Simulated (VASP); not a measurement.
# S (R-3) in VASP: relaxation of cell and atoms with PBEsol

Aim: the relaxation of cell and atoms of S with PBEsol.

Program: VASP 6.6.1. These are calculated values, not measurements. Logs are shortened: lines on timing, memory, paths and dates and some standing lists are left out, and cuts for length are marked.

## (1) The cell of the first run

The structure is trigonal, space group R-3 (No. 148). Conventional cell: a = 10.766 Å, b = 10.766 Å, c = 4.225 Å, α = 90.00°, β = 90.00°, γ = 120.00°. Within 2.7 Å of S (site symmetry 1) lie 2 S at 2.07 Å.

## (2) Relaxation of cell and atoms, PBEsol

The input, INCAR:

```
SYSTEM = S
ALGO = Normal
EDIFF = 1E-6
EDIFFG = -0.005
ENCUT = 600
GGA = PS
IBRION = 2
ISIF = 3
ISMEAR = 0
LASPH = .True.
LCHARG = .False.
LREAL = .False.
LWAVE = .False.
NELM = 80
NSW = 100
PREC = Accurate
SIGMA = 0.02
```

The input, KPOINTS:

```
k-points
0
Gamma
  6 6 6
  0 0 0
```

The input, POSCAR:

```
S
1.0
    5.3830001089      3.1078765619      1.4083300000
   -5.3830001089      3.1078765619      1.4083300000
    0.0000000000     -6.2157531238      1.4083300000
S
6
Direct
    0.5845000000      0.3510000000      0.2465000000
    0.2465000000      0.5845000000      0.3510000000
    0.3510000000      0.2465000000      0.5845000000
    0.4155000000      0.6490000000      0.7535000000
    0.7535000000      0.4155000000      0.6490000000
    0.6490000000      0.7535000000      0.4155000000
```

Potentials or basis: VASP PAW PBE potentials, release 64 (S).

The run is started by

```console
$ cat potpaw_PBE.64/S/POTCAR > POTCAR
$ mpirun -np 1 vasp_std > vasp.out
```

OUTCAR:

```text
SYSTEM = S
   EDIFF = 1E-6
   EDIFFG = -0.005
   ENCUT = 600
   GGA = PS
   IBRION = 2
   ISIF = 3
   ISMEAR = 0
   LASPH = .True.
   LREAL = .False.
   NELM = 80
   NSW = 100
   PREC = Accurate

 ion  position               nearest neighbor table
   1  0.584  0.351  0.246-   5 2.07   6 2.07
   2  0.246  0.584  0.351-   4 2.07   6 2.07
   3  0.351  0.246  0.584-   5 2.07   4 2.07
   4  0.416  0.649  0.754-   2 2.07   3 2.07
   5  0.754  0.416  0.649-   1 2.07   3 2.07
   6  0.649  0.754  0.416-   2 2.07   1 2.07

  LATTYP: Found a trigonal (rhomboedric) cell.
 ALAT       =     6.3733021492
 COS(alpha) =    -0.4267561602

  Lattice vectors:

 A1 = (   5.3830001089,   3.1078765619,   1.4083300000)
 A2 = (  -5.3830001089,   3.1078765619,   1.4083300000)
 A3 = (   0.0000000000,  -6.2157531238,   1.4083300000)

Analysis of symmetry for initial positions (statically):
=====================================================================
 Subroutine PRICEL returns:
 Original cell was already a primitive cell.

 Routine SETGRP: Setting up the symmetry group for a
 trigonal (rhombohedral) supercell.

 Subroutine GETGRP returns: Found  6 space group operations
 (whereof  6 operations were pure point group operations)
 out of a pool of 12 trial point group operations.

The static configuration has the point symmetry S_6 .

Analysis of symmetry for dynamics (positions and initial velocities):
=====================================================================
 Subroutine PRICEL returns:
 Original cell was already a primitive cell.

 Routine SETGRP: Setting up the symmetry group for a
 trigonal (rhombohedral) supercell.

 Subroutine GETGRP returns: Found  6 space group operations
 (whereof  6 operations were pure point group operations)
 out of a pool of 12 trial point group operations.

The dynamic configuration has the point symmetry S_6 .

 Subroutine INISYM returns: Found  6 space group operations
 (whereof  6 operations are pure point group operations),
 and found     1 'primitive' translations

----------------------------------------------------------------------------------------

                                     Primitive cell

  volume of cell :     141.3656

  direct lattice vectors                    reciprocal lattice vectors
     5.383000109  3.107876562  1.408330000     0.092885006  0.053627183  0.236686951
    -5.383000109  3.107876562  1.408330000    -0.092885006  0.053627183  0.236686951
     0.000000000 -6.215753124  1.408330000     0.000000000 -0.107254367  0.236686951

  length of vectors
     6.373302149  6.373302149  6.373302149     0.259854213  0.259854213  0.259854213

  position of ions in fractional coordinates (direct lattice)
     0.584500000  0.351000000  0.246500000
     0.246500000  0.584500000  0.351000000
     0.351000000  0.246500000  0.584500000
     0.415500000  0.649000000  0.753500000
     0.753500000  0.415500000  0.649000000
     0.649000000  0.753500000  0.415500000

  ion indices of the primitive-cell ions
   primitive index   ion index
                 1           1
                 2           2
                 3           3
                 4           4
                 5           5
                 6           6

----------------------------------------------------------------------------------------

 KPOINTS: k-points

Automatic generation of k-mesh.
 Grid dimensions read from file:
 generate k-points for:    6    6    6

 Generating k-lattice:

  Cartesian coordinates                     Fractional coordinates (reciprocal lattice)
     0.015480834  0.008937864  0.039447825     0.166666667 -0.000000000 -0.000000000
    -0.015480834  0.008937864  0.039447825    -0.000000000  0.166666667 -0.000000000
     0.000000000 -0.017875728  0.039447825    -0.000000000 -0.000000000  0.166666667

  Length of vectors
     0.043309035  0.043309035  0.043309035

  Shift w.r.t. Gamma in fractional coordinates (k-lattice)
     0.000000000  0.000000000  0.000000000

 Subroutine IBZKPT returns following result:
 ===========================================

 Found     40 irreducible k-points:

 Following reciprocal coordinates:
            Coordinates               Weight
  0.000000  0.000000  0.000000      1.000000
  0.166667  0.000000  0.000000      6.000000
  0.333333  0.000000  0.000000      6.000000
  0.500000  0.000000  0.000000      3.000000
  0.166667  0.166667  0.000000      6.000000
  0.333333  0.166667  0.000000      6.000000
[... 16 lines left out ...]
  0.333333  0.333333  0.166667      6.000000
  0.500000  0.333333  0.166667      6.000000
 [... further k-points ...]
   k-points           NKPTS =     40   k-points in BZ     NKDIM =     40   number of bands    NBANDS=     22
   number of dos      NEDOS =    301   number of ions     NIONS =      6
   total plane-waves  NPLWV = 157464
   dimension x,y,z NGX =    54 NGY =   54 NGZ =   54
   dimension x,y,z NGXF=   108 NGYF=  108 NGZF=  108
   ions per type =               6
   NGX,Y,Z   is equivalent  to a cutoff of  14.09, 14.09, 14.09 a.u.
   NGXF,Y,Z  is equivalent  to a cutoff of  28.17, 28.17, 28.17 a.u.
 SYSTEM =  S
   PREC   = accura    normal or accurate (medium, high low for compatibility)
   ISTART =      0    job   : 0-new  1-cont  2-samecut
   ICHARG =      2    charge: 1-file 2-atom 10-const
   ISPIN  =      1    spin polarized calculation?
   LNONCOLLINEAR =      F non collinear calculations
   LSORBIT =      F    spin-orbit coupling
   LASPH  =      T    aspherical Exc in radial PAW
   ENCUT  =  600.0 eV  44.10 Ry    6.64 a.u.  12.73 12.73 12.73*2*pi/ulx,y,z
   NELM   =     80;   NELMIN=  2; NELMDL= -5     # of ELM steps
   EDIFF  = 0.1E-05   stopping-criterion for ELM
   LREAL  =      F    real-space projection
   EDIFFG = -.5E-02   stopping-criterion for IOM
   NSW    =    100    number of steps for IOM
   IBRION =      2    ionic relax: 0-MD 1-quasi-New 2-CG
   NFREE  =      1    steps in history (QN), initial steepest desc. (CG)
   ISIF   =      3    stress and relaxation
   ISYM   =      2    0-nonsym 1-usesym 2-fastsym
   POTIM  = 0.5000    time-step for ionic-motion
   TEBEG  =    0.0;   TEEND  =   0.0 temperature during run
   PSTRESS=    0.0 pullay stress
   NELECT =      36.0000    total number of electrons
   NUPDOWN=      -1.0000    fix difference up-down
   EMIN   =  10.00;   EMAX   =-10.00  energy-range for DOS
   EFERMI =   0.00;   METHOD = LEGACY
   ISMEAR =     0;   SIGMA  =   0.02  broadening in eV -4-tet -1-fermi 0-gaus
   EFERMI_NEDOS =   21; number of points for ismear=-14 and -15
   IALGO  =     38    algorithm
   IMIX   =      4    mixing-type and parameters
     AMIX     =   0.40;   BMIX     =  1.00
     AMIX_MAG =   1.60;   BMIX_MAG =  1.00
  volume/ion in A,a.u.               =      23.56       159.00
  Fermi-wavevector in a.u.,A,eV,Ry     =   1.037674  1.960920 14.650317  1.076768
  Thomas-Fermi vector in A             =   2.172123
   LORBIT       =      0    0 simple, 1 ext, 2 COOP (PROOUT), +10 PAW based schemes
   GGA     = PS    functional components
   LHFCALC =     F    Hartree Fock is set to
   AEXX    =    0.0000 exact exchange contribution
   IVDW    =     0    specifies the selected vdW correction
   LEPSILON=     F    determine dielectric tensor
   LRPA    =     F    only Hartree local field effects (RPA)
 conjugate gradient relaxation of ions
 non-spin polarized calculation
 Gauss-broadening in eV      SIGMA  =   0.02
  energy-cutoff  :      600.00
  volume of cell :      141.37
 maximum number of plane-waves:      4747
 NGX is ok and might be reduce to    54

--------------------------------------- Ionic step        1  -------------------------------------------

 number of electron      36.0000000 magnetization

 Free energy of the ion-electron system (eV)
  ---------------------------------------------------
  ext. energy  EPLUGINS =         0.00000000
  ---------------------------------------------------
  free energy    TOTEN  =       -26.08747914 eV

  energy without entropy =      -26.08747914  energy(sigma->0) =      -26.08747914

------------------------ aborting loop because EDIFF is reached ----------------------------------------

  FORCE on cell =-STRESS in cart. coord.  units (eV):
  Direction    XX          YY          ZZ          XY          YZ          ZX
  --------------------------------------------------------------------------------------
  -------------------------------------------------------------------------------------
  Total       -0.4023392     -0.4023392     -0.0353329     -0.0000000      0.0000000      0.0000000
  in kB       -4.5599397     -4.5599397     -0.4004481     -0.0000002      0.0000000      0.0000000
  external PRESSURE =      -3.1734425 kB  Pullay stress =       0.0000000 kB
[... 101 lines left out ...]
  FREE ENERGIE OF THE ION-ELECTRON SYSTEM (eV)
  ---------------------------------------------------
  free  energy   TOTEN  =       -26.0892696651 eV

  energy  without entropy=      -26.0892696651  energy(sigma->0) =      -26.08926967

[... ionic steps 4 to 24 ...]

--------------------------------------- Ionic step       25  -------------------------------------------

 number of electron      36.0000000 magnetization

------------------------ aborting loop because EDIFF is reached ----------------------------------------

  FORCE on cell =-STRESS in cart. coord.  units (eV):
  Direction    XX          YY          ZZ          XY          YZ          ZX
  --------------------------------------------------------------------------------------
  -------------------------------------------------------------------------------------
  Total       -0.0526017     -0.0526017     -0.0229728     -0.0000000      0.0000000     -0.0000000
  in kB       -0.6133780     -0.6133780     -0.2678815     -0.0000004      0.0000000     -0.0000000
  external PRESSURE =      -0.4982125 kB  Pullay stress =       0.0000000 kB
[... 65 lines left out ...]
  energy  without entropy=      -26.1090631233  energy(sigma->0) =      -26.10906312

--------------------------------------- Ionic step       27  -------------------------------------------

 number of electron      36.0000000 magnetization

 Free energy of the ion-electron system (eV)
  ---------------------------------------------------
  ext. energy  EPLUGINS =         0.00000000
  ---------------------------------------------------
  free energy    TOTEN  =       -26.10908122 eV

  energy without entropy =      -26.10908122  energy(sigma->0) =      -26.10908122

 E-fermi :   3.1089     XC(G=0):  -9.0357

 val. band max:        2.9910492276   @ k =   0.5000   0.5000   0.5000
 cond. band min:       5.0548182340   @ k =  -0.3333   0.3333   0.1667
 fundamental gap:      2.0637690065
 Fermi energy:         3.1088795882

 k-point     1 :       0.0000    0.0000    0.0000
  band No.  band energies     occupation
      1     -13.7747      2.00000
      2     -11.6901      2.00000
      3     -11.6901      2.00000
      4      -8.6025      2.00000
      5      -8.6025      2.00000
      6      -5.8687      2.00000
[... 574 lines left out ...]
      6      -5.5559      2.00000
[... 14 lines left out ...]
     21       6.1216      0.00000
     22       6.3882      0.00000

 [... further k-points ...]

------------------------ aborting loop because EDIFF is reached ----------------------------------------

  FORCE on cell =-STRESS in cart. coord.  units (eV):
  Direction    XX          YY          ZZ          XY          YZ          ZX
  --------------------------------------------------------------------------------------
  -------------------------------------------------------------------------------------
  Total        0.0142706      0.0142706      0.0175335     -0.0000000     -0.0000000      0.0000000
  in kB        0.1664228      0.1664228      0.2044747     -0.0000003     -0.0000000      0.0000000
  external PRESSURE =       0.1791068 kB  Pullay stress =       0.0000000 kB
[... 21 lines left out ...]
  FREE ENERGIE OF THE ION-ELECTRON SYSTEM (eV)
  ---------------------------------------------------
  free  energy   TOTEN  =       -26.1090812184 eV

  energy  without entropy=      -26.1090812184  energy(sigma->0) =      -26.10908122

 reached required accuracy - stopping structural energy minimisation
```

Wall time 33 min (1 thread of Intel Xeon Platinum 8559C (Emerald Rapids), shared host); peak memory 0.47 GiB.

What came out:

* Free energy: -26.1091 eV
* Relaxed volume: 22.90 Å³/atom
* Relaxed cell: a = 6.204 Å, b = 6.204 Å, c = 6.204 Å, α = 114.69°, β = 114.69°, γ = 114.69°
* Space group after relaxing (to 0.1 Å): R-3 (No. 148)
* Energy gained by relaxing: 3.6 meV/atom
* Ionic steps: 27
* Pressure after relaxing: 0.0 GPa
* Band gap on the k mesh: 2.06 eV (least direct gap 2.15 eV)

Forces in eV/Å, atoms in the order of the input:
```
S    0.001  0.000  0.002
S   -0.001  0.001  0.002
S    0.000 -0.001  0.002
S   -0.001  0.000 -0.002
S    0.001 -0.001 -0.002
S    0.000  0.001 -0.002
```

The path:
| step | energy change (eV) | largest force (eV/Å) | pressure (GPa) | volume (Å³) |
| --- | --- | --- | --- | --- |
| 1 | 0.0000 | 0.0572 | -0.32 | 141.37 |
| 2 | -0.0018 | 0.1237 | 0.16 | 140.41 |
| 3 | -0.0018 | 0.1235 | 0.16 | 140.41 |
| 4 | -0.0033 | 0.1192 | 0.15 | 140.16 |
| 5 | -0.0073 | 0.1067 | 0.14 | 139.41 |
| 6 | -0.0137 | 0.0846 | 0.15 | 137.90 |
| 7 | -0.0189 | 0.0646 | 0.25 | 134.89 |
| 8 | -0.0174 | 0.1442 | -0.56 | 135.92 |
| 9 | -0.0196 | 0.0237 | -0.03 | 135.26 |
| 10 | -0.0201 | 0.0136 | 0.04 | 135.35 |
| 11 | -0.0201 | 0.0188 | 0.05 | 135.38 |
| 12 | -0.0204 | 0.0152 | 0.06 | 135.62 |
| 13 | -0.0209 | 0.0099 | 0.06 | 136.36 |
| 14 | -0.0213 | 0.0317 | 0.07 | 137.83 |
| 15 | -0.0214 | 0.0056 | -0.05 | 138.18 |
| 16 | -0.0214 | 0.0088 | -0.03 | 138.13 |
| 17 | -0.0214 | 0.0100 | -0.03 | 138.12 |
| 18 | -0.0214 | 0.0091 | -0.02 | 138.13 |
| 19 | -0.0214 | 0.0080 | -0.02 | 138.09 |
| 20 | -0.0215 | 0.0087 | -0.01 | 137.99 |
| 21 | -0.0214 | 0.0211 | 0.01 | 137.79 |
| 22 | -0.0215 | 0.0117 | -0.01 | 137.94 |
| 23 | -0.0215 | 0.0102 | -0.01 | 137.88 |
| 24 | -0.0216 | 0.0091 | -0.02 | 137.72 |
| 25 | -0.0216 | 0.0162 | -0.05 | 137.40 |
| 26 | -0.0216 | 0.0127 | -0.03 | 137.50 |
| 27 | -0.0216 | 0.0021 | 0.02 | 137.39 |

Final structure:
```cif
data_structure
_symmetry_space_group_name_H-M 'P 1'
_symmetry_Int_Tables_number 1
_cell_length_a 6.2038
_cell_length_b 6.2038
_cell_length_c 6.2038
_cell_angle_alpha 114.685
_cell_angle_beta 114.685
_cell_angle_gamma 114.685
_cell_volume 137.39
loop_
_atom_site_label
_atom_site_type_symbol
_atom_site_fract_x
_atom_site_fract_y
_atom_site_fract_z
_atom_site_occupancy
S1 S 0.59351 0.35387 0.24437 1
S2 S 0.24437 0.59351 0.35387 1
S3 S 0.35387 0.24437 0.59351 1
S4 S 0.40649 0.64613 0.75563 1
S5 S 0.75563 0.40649 0.64613 1
S6 S 0.64613 0.75563 0.40649 1
```

Levels at points of the mesh, in eV from the valence-band top:
```tsv
k point	band 14	band 15	band 16	band 17	band 18	band 19	band 20	band 21	band 22
(0.00, 0.00, 0.00)	-1.17	-0.91	-0.91	-0.72	-0.72	2.46	2.46	3.43	3.43
(0.50, 0.00, 0.00)	-1.50	-1.27	-1.00	-0.50	-0.13	2.50	2.91	3.07	3.87
(0.50, 0.50, 0.00)	-1.51	-1.34	-1.19	-0.98	-0.49	2.24	2.73	3.25	3.34
(0.50, 0.50, 0.50)	-1.54	-1.54	-1.18	-1.18	0.00	2.15	2.15	2.80	4.18
```

Caveat: this functional lacks dispersion, which holds the molecules together, so the pressure and a relaxed volume are unreliable; the PAW data sets were made with another functional, which shifts forces and pressure a little. A k mesh can miss the band edges.
